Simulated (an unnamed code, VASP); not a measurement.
**Two plane-wave programs on Ca**

Contents of POSCAR:

```
Ca
1.0
    3.9377488677      0.0000000000      0.0000000000
    0.0000000000      3.9377488677      0.0000000000
    0.0000000000      0.0000000000     18.3532267810
Ca
4
Direct
    0.5000000000      0.5000000000      0.2724316579
    0.0000000000      0.0000000000      0.4241438860
    0.5000000000      0.5000000000      0.5758561140
    0.0000000000      0.0000000000      0.7275683421
```

The input INCAR.step1:

```
SYSTEM = Ca
PREC     = Accurate       ! precision mode
ENCUT    = 520            ! plane-wave cutoff, eV
ISMEAR   = 0              ! smearing method
SIGMA    = 0.1            ! smearing width, eV
LREAL    = .FALSE.        ! projectors in reciprocal space
LASPH    = .TRUE.         ! aspherical terms in the spheres
NELM     = 80             ! most SCF steps
LDIPOL   = .TRUE.       
IDIPOL   = 3            
DIPOL    = 0.5 0.5 0.500
NBANDS   = 28             ! bands
GGA      = PE             ! functional
ALGO     = Normal         ! electronic algorithm
EDIFF    = 1E-4           ! SCF threshold, eV
LWAVE    = .TRUE.         ! write WAVECAR
LCHARG   = .FALSE.        ! write CHGCAR
```

Contents of INCAR.step2:

```
SYSTEM = Ca
PREC     = Accurate       ! precision mode
ENCUT    = 520            ! plane-wave cutoff, eV
EDIFF    = 1E-7           ! SCF threshold, eV
ISMEAR   = 0              ! smearing method
SIGMA    = 0.1            ! smearing width, eV
LREAL    = .FALSE.        ! projectors in reciprocal space
LASPH    = .TRUE.         ! aspherical terms in the spheres
NELM     = 80             ! most SCF steps
ALGO     = Normal         ! electronic algorithm
ISIF     = 2              ! what is computed and relaxed
LWAVE    = .FALSE.        ! write WAVECAR
LCHARG   = .FALSE.        ! write CHGCAR
LDIPOL   = .TRUE.       
IDIPOL   = 3            
DIPOL    = 0.5 0.5 0.500
METAGGA  = R2SCAN         ! meta-GGA
LMIXTAU  = .TRUE.       
NBANDS   = 28             ! bands
ISTART   = 1
```

File KPOINTS:

```
regular mesh
0
G
  9 9 1
  0 0 0
```

Input for the unnamed code:

```yaml
crystal:
  lattice:
    - [3.9377488677, 0.0, 0.0]
    - [0.0, 3.9377488677, 0.0]
    - [0.0, 0.0, 18.353226781]
  atoms:
    - { symbol: Ca, position: [0.5, 0.5, 0.2724316579] }
    - { symbol: Ca, position: [0.0, 0.0, 0.424143886] }
    - { symbol: Ca, position: [0.5, 0.5, 0.575856114] }
    - { symbol: Ca, position: [0.0, 0.0, 0.7275683421] }
basis:
  ecutwfc: 500
kpoints:
  mp_grid: { grid: [9, 9, 1] }
hamiltonian:
  xc: r2scan
scf:
  occupations: { method: gaussian, width: 0.1 }
output:
  forces: true
  stress: true
  eigenvalues: true
  write_density: true
  write_potential: true
  elf: true
  volumetric_format: npy
efield:
  axis: 3
  dipole_correction: true
  ramp_width: 0.04
```

Alike in both runs: task single point; functional r2SCAN; k mesh 9 × 9 × 1; occupations gaussian, width 0.1 eV; no spin polarisation.

|  | VASP | unnamed code |
| --- | --- | --- |
| version | VASP 6.6.1 | unnamed code |
| potentials or method | VASP PAW PBE potentials, release 64 (Ca_sv) | scalar-relativistic, plane waves, PAW |
| plane-wave cutoff (eV) | 520 | 500 |
| valence electrons in the cell | 40 | 40 |

```tsv
	VASP	unnamed code	unnamed code less VASP
gap on the k mesh at the Fermi level (eV)	none	none	-
rms of the force components (eV/Å)	0.047	0.051	+0.0039
```

VASP's potentials were made for PBE, not for r2SCAN. Atom by atom the forces differ by 0.005 eV/Å (rms over components). A gap of «none» marks a metal or a gap that the smearing closes. The unnamed code's warnings: vacuum density over bound, xc potential rough in thin density.

Cost of the runs:

|  | unnamed code | VASP |
| --- | --- | --- |
| wall time | 27 s | not given |
| run on | 1 thread | 1 core |
| processor | not recorded | Intel Xeon 6975P-C (Granite Rapids) |
| launch command | `dft run input.yaml --threads 1 --pin off --max-ram 3072MiB --backend cpu --events-out ev --progress --plain --runs-dir out` | `mpirun -np 1 vasp_std > vasp.out` |

Each time is that of a single run on a host shared with other jobs, which can slow it. A time includes anything else that the run computed. The unnamed code was a development build.
